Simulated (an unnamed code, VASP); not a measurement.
## One calculation of Si, two programs

```xyz
1
Lattice="2.4995 0.0000 0.0000 0.0000 2.4995 0.0000 0.0000 0.0000 2.4995" Properties=species:S:1:pos:R:3 pbc="T T T"
Si    0.0000    0.0000    0.0000
```

Alike in both runs: functional LDA; k mesh 12 × 12 × 12; occupations fermi-dirac, width 0.1 eV; no spin polarisation.

The unnamed code relaxed the structure, and its values are those at the end. VASP's run is a single point on that final structure, the one shown.

|  | VASP | unnamed code |
| --- | --- | --- |
| version | VASP 6.6.1 | unnamed code |
| potentials or method | VASP PAW LDA potentials, release 64 (Si), cutoff 520 eV | plane waves (420 eV) with PAW, scalar-relativistic |
| valence electrons in the cell | 4 | 4 |

VASP gave:

- pressure (GPa): 0.1

Estimate the unnamed code's values.

pressure (GPa): 0.0.

LDA's correlation is that of Perdew and Zunger in VASP and of Perdew and Wang (1992) in the unnamed code.
